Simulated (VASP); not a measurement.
A run of VASP 6.6.1:

Contents of POSCAR:

```
AlN
1.0
   -0.0305421262      2.0287036950      2.0287036950
    2.0287036950     -0.0305421262      2.0287036950
    2.0287036950      2.0287036950     -0.0305421262
Al N
1 1
Direct
    0.0000000000      0.0000000000      0.0000000000
    0.5000000000      0.5000000000      0.5000000000
```

File INCAR.step1:

```
PREC = Accurate
ENCUT = 520
ISMEAR = 0
SIGMA = 0.01
LREAL = False
LASPH = True
NELM = 100
NBANDS = 11
GGA = PE
ALGO = Normal
EDIFF = 1E-4
LWAVE = True
LCHARG = False
```

The input INCAR.step2:

```
PREC = Accurate
ENCUT = 520
EDIFF = 1E-7
ISMEAR = 0
SIGMA = 0.01
LREAL = False
LASPH = True
NELM = 100
ALGO = Normal
ISIF = 2
LWAVE = False
LCHARG = True
METAGGA = R2SCAN
LMIXTAU = True
LELF = True
LVHAR = True
NBANDS = 11
ISTART = 1
```

The input KPOINTS:

```
regular mesh
0
Gamma
  10 10 10
```

Potentials or basis: VASP PAW PBE potentials, release 64 (Al, N).

Run with:

```bash
$ cat potpaw_PBE.64/Al/POTCAR potpaw_PBE.64/N/POTCAR > POTCAR
$ cp INCAR.step1 INCAR
$ mpirun -np 1 vasp_std > vasp.out
$ cp INCAR.step2 INCAR
$ mpirun -np 1 vasp_std > vasp.out
```

Hardware: 1 thread of AMD EPYC 9R45 96-Core Processor (Zen 5), on a shared host.

Q: Estimate the wall time of this run.

A: Run time: 55 s on 1 thread of AMD EPYC 9R45 96-Core Processor (Zen 5), on a shared host, peak memory 0.12 GiB. Counts: k points 116.
